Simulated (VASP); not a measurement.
## In26P27 (a cell with a defect): single point with PBE

In26P27 (a cell with a defect):

```
CELL_PARAMETERS angstrom
0.00000 8.79150 8.79150
8.79150 0.00000 8.79150
8.79150 8.79150 0.00000
ATOMIC_POSITIONS crystal
In 0.00178 0.00168 0.32640
In 0.00179 0.00158 0.67009
In 0.00181 0.32632 0.00167
In 0.00055 0.33310 0.33312
In 0.00189 0.32629 0.67008
In 0.00171 0.67002 0.00156
In 0.00178 0.67005 0.32645
In 0.00002 0.66659 0.66659
In 0.32628 0.00175 0.00165
In 0.33326 0.00039 0.33308
In 0.32646 0.00172 0.67001
In 0.33326 0.33311 0.00036
In 0.33327 0.33314 0.33308
In 0.33283 0.33268 0.66716
In 0.32643 0.67012 0.00161
In 0.33285 0.66720 0.33262
In 0.33286 0.66720 0.66717
In 0.67011 0.00156 0.00155
In 0.67022 0.00161 0.32649
In 0.66668 0.99989 0.66664
In 0.67021 0.32645 0.00161
In 0.66734 0.33269 0.33263
In 0.66735 0.33271 0.66718
In 0.66664 0.66663 0.99987
In 0.66735 0.66720 0.33267
In 0.66672 0.66658 0.66665
P 0.07732 0.07738 0.07743
P 0.08296 0.08280 0.41710
P 0.07754 0.07733 0.76754
P 0.08297 0.41703 0.08281
P 0.08297 0.41705 0.41707
P 0.08276 0.41622 0.75046
P 0.07750 0.76722 0.07750
P 0.08276 0.75050 0.41621
P 0.08276 0.75043 0.75039
P 0.41711 0.08281 0.08276
P 0.41723 0.08283 0.41700
P 0.41633 0.08261 0.75047
P 0.41720 0.41711 0.08275
P 0.41676 0.41661 0.41654
P 0.41678 0.41660 0.74993
P 0.41627 0.75057 0.08251
P 0.41677 0.74997 0.41655
P 0.41637 0.75052 0.75043
P 0.76711 0.07750 0.07756
P 0.75062 0.08261 0.41627
P 0.75063 0.08259 0.75039
P 0.75062 0.41627 0.08254
P 0.75013 0.41661 0.41656
P 0.75071 0.41621 0.75043
P 0.75055 0.75042 0.08255
P 0.75063 0.75044 0.41627
P 0.75007 0.74994 0.74991
```

```json
{
  "Program": "VASP 6.6.1",
  "Task": "single point",
  "Functional": "PBE",
  "Potentials or basis": "VASP PAW PBE potentials, release 64 (In_d, P)",
  "Cutoff": "400 eV",
  "k mesh": "1 × 1 × 1",
  "Occupations": "gaussian, width 0.05 eV",
  "Spin": "collinear spin",
  "Dipole correction": "no",
  "Further INCAR settings": "LREAL = Auto; ALGO = Normal; EDIFF = 1e-06; NBANDS = 272"
}
```

```
Pressure                                              : 3.2 GPa
Largest force                                         : 0.011 eV/Å
Net moment                                            : 3.00 μB per cell
Site moments                                          : In +0.01, -0.00, +0.00 (each value once); P +0.20, +0.07, +0.02, +0.01 (each value once) μB
Valence electrons inside the program's atomic spheres : In 11.47, 11.48 (each value once); P 2.48, 2.53, 2.54, 2.55 (each value once)
```

Forces in eV/Å, atoms in the order of the input:
```
In  -0.004 -0.003  0.009
In   0.004  0.002  0.009
In  -0.002  0.007 -0.002
In  -0.001  0.002  0.002
In  -0.008  0.001 -0.003
In   0.002  0.008  0.002
In  -0.009 -0.001  0.002
In  -0.002  0.001  0.002
In   0.008 -0.001 -0.003
In   0.000 -0.001  0.003
In   0.002 -0.006 -0.002
In   0.001  0.003  0.000
In  -0.003 -0.002  0.000
In   0.001  0.001  0.002
In   0.001  0.000 -0.007
In   0.001 -0.001  0.002
In   0.001 -0.001  0.000
In   0.010  0.001  0.002
In  -0.001 -0.008  0.001
In   0.001  0.000  0.003
In  -0.002  0.000 -0.008
In   0.001  0.002  0.001
In  -0.001  0.003  0.001
In   0.002  0.001 -0.001
In   0.000  0.000  0.002
In  -0.002  0.000  0.000
P    0.004  0.007  0.008
P   -0.001 -0.002 -0.001
P   -0.002 -0.005  0.006
P   -0.001 -0.002 -0.002
P    0.001  0.000 -0.001
P    0.003 -0.002  0.003
P   -0.002  0.005 -0.001
P    0.002  0.004 -0.004
P   -0.006 -0.001 -0.003
P   -0.001  0.000 -0.001
P    0.002  0.002 -0.002
P   -0.003  0.000  0.004
P    0.000  0.000  0.001
P    0.001  0.001 -0.001
P   -0.001 -0.002 -0.001
P   -0.003  0.005  0.000
P    0.000  0.000 -0.002
P   -0.005  0.001  0.001
P    0.003 -0.002  0.000
P    0.004  0.001 -0.004
P   -0.001 -0.007 -0.003
P    0.004 -0.002  0.001
P    0.000 -0.002 -0.002
P    0.002 -0.006  0.001
P   -0.002 -0.001 -0.006
P    0.003  0.001 -0.006
P   -0.001  0.000 -0.001
```

Levels at points of the mesh, in eV from the Fermi level:
Spin up:
| k point | band 236 | band 237 | band 238 | band 239 | band 240 | band 241 |
| --- | --- | --- | --- | --- | --- | --- |
| (0.00, 0.00, 0.00) | -0.12 | -0.12 | -0.12 | 0.61 | 1.46 | 1.48 |
Spin down:
```tsv
k point	band 232	band 233	band 234	band 235	band 236	band 237	band 238	band 239
(0.00, 0.00, 0.00)	-0.82	-0.38	-0.37	-0.37	0.12	0.12	0.12	0.65
```

It took 36 min on 1 thread of Oxide Virtual Turin-like Processor, on a shared host, peak memory 1.5 GiB.

Caveat: the k points lie up to 0.62 Å⁻¹ apart; spin-orbit coupling is left out, which moves the levels of the heavy elements.
